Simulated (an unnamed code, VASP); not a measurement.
## Two plane-wave programs on Hf2TaN2

```
CELL_PARAMETERS angstrom
3.95546 0.00000 0.00000
0.00000 3.95546 0.00000
0.00000 0.00000 5.36546
ATOMIC_POSITIONS crystal
Hf 0.00000 0.50000 0.50000
Hf 0.50000 0.00000 0.50000
Ta 0.00000 0.00000 0.00000
N 0.50000 0.50000 0.24000
N 0.50000 0.50000 0.76000
```

Change from the starting cell: species swapped into the CeMg2Si2 type (P4/mmm, No. 123).

Alike in both runs: task relaxation of cell and atoms; functional PBE; k mesh 4 × 4 × 4; occupations gaussian, width 0.1 eV; no spin polarisation.

|  | VASP | unnamed code |
| --- | --- | --- |
| version | VASP 6.6.1 | unnamed code |
| potentials or method | VASP PAW PBE potentials, release 64 (Hf_pv, Ta_pv, N) | scalar-relativistic, plane waves, PAW |
| plane-wave cutoff (eV) | 600 | 420 |
| valence electrons in the cell | 41 | 75 |

|  | VASP | unnamed code | unnamed code less VASP |
| --- | --- | --- | --- |
| gap on the k mesh at the Fermi level, each at its own relaxed structure (eV) | none | none | - |
| relaxed volume (Å³/atom) | 14.49 | 14.62 | +0.126 |
| relaxed length of the cell vector where the two differ most in proportion (Å) | 3.753 | 3.769 | +0.0168 |

A gap of «none» marks a metal or a gap that the smearing closes. VASP's potentials hold 41 valence electrons a cell and the unnamed code's 75, so a difference there can come from the potentials and not from the codes.

The k mesh is coarse, so the values compare programs but aren't converged. Spin-orbit coupling is off throughout.

Cost of the runs:

- unnamed code: 65 s of wall time on 1 thread of an Intel Xeon at 2.5 GHz (Skylake/Cascade Lake), started by `dft run input.yaml --threads 1 --pin off --max-ram 2560MiB --backend cpu --events-out ev --progress --plain --runs-dir out`.

Each run was timed once on a host shared with other jobs, which can slow it. The unnamed code's time covers its whole relaxation, of 6 steps. The unnamed code was a development build. These times show the scale of the cost.
